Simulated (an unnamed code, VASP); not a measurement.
Two plane-wave programs on C

File INCAR:

```
PREC = Accurate ; ENCUT = 520
EDIFF = 1E-6 ; ISMEAR = 0
SIGMA = 0.15 ; LREAL = False
LASPH = True ; NELM = 100
ALGO = Normal ; ISIF = 2
LWAVE = False ; LCHARG = False
GGA = PE ; NBANDS = 16
```

Contents of KPOINTS:

```
Automatic mesh
0
Gamma
  18 18 6
```

Contents of POSCAR:

```
C
1.0
    1.2908711330     -2.0362911728      0.0000000000
    1.2908711330      2.0362911728      0.0000000000
    0.0000000000      0.0000000000      8.7070207245
C
4
Direct
    0.0833329406      0.9166670594      0.7503043452
    0.5833329406      0.4166670594      0.2496956548
    0.9166670594      0.0833329406      0.2496956548
    0.4166670594      0.5833329406      0.7503043452
```

Input for the unnamed code:

```yaml
crystal:
  lattice:
    - [1.290871133, -2.0362911728, 0.0]
    - [1.290871133, 2.0362911728, 0.0]
    - [0.0, 0.0, 8.7070207245]
  atoms:
    - { symbol: C, position: [0.0833329406, 0.9166670594, 0.7503043452] }
    - { symbol: C, position: [0.5833329406, 0.4166670594, 0.2496956548] }
    - { symbol: C, position: [0.9166670594, 0.0833329406, 0.2496956548] }
    - { symbol: C, position: [0.4166670594, 0.5833329406, 0.7503043452] }
basis:
  ecutwfc: 520.0
kpoints:
  mp_grid: { grid: [18, 18, 6] }
hamiltonian:
  xc: pbe
  pseudopotentials: { kind: paw, paw: { folder: soft_1 } }
scf:
  occupations: { method: gaussian, width: 0.15 }
output:
  forces: true
  stress: true
  eigenvalues: true
```

Change from the starting cell: normal strain along x +0.0467, normal strain along y -0.0467.

Alike in both runs: task single point; functional PBE; k mesh 18 × 18 × 6; occupations gaussian, width 0.15 eV; no spin polarisation.

|  | VASP | unnamed code |
| --- | --- | --- |
| version | VASP 6.6.1 | unnamed code |
| potentials or method | VASP PAW PBE potentials, release 64 (C) | scalar-relativistic, plane waves, PAW |
| plane-wave cutoff (eV) | 520 | 520 |
| valence electrons in the cell | 16 | 16 |

```tsv
	VASP	unnamed code	unnamed code less VASP
gap on the k mesh at the Fermi level (eV)	0.95	0.95	+0.001
least direct gap on the mesh (eV)	0.99	0.99	0.000
pressure (GPa)	2.8	2.5	-0.34
traceless stress, the component that is largest in VASP (GPa)	34.39	34.11	-0.283
rms of the force components (eV/Å)	0.797	0.788	-0.0088
```

Atom by atom the forces differ by 0.009 eV/Å (rms over components). The functional is the same, so the differences come from potentials, cutoffs and numerics.

Run times:

|  | unnamed code | VASP |
| --- | --- | --- |
| wall time | 10 s | not given |
| run on | 2 threads | 1 core |
| processor | Arm Neoverse V1 | Intel Xeon 6975P-C (Granite Rapids) |
| launch command | `dft run input.yaml --threads 2 --pin off --max-ram 4096MiB --backend cpu --events-out ev --progress --plain --runs-dir out` | `mpirun -np 1 vasp_std > vasp.out` |

Each run was timed once on a shared host, so it is rough. A time includes anything else that the run computed. The unnamed code was a development build.
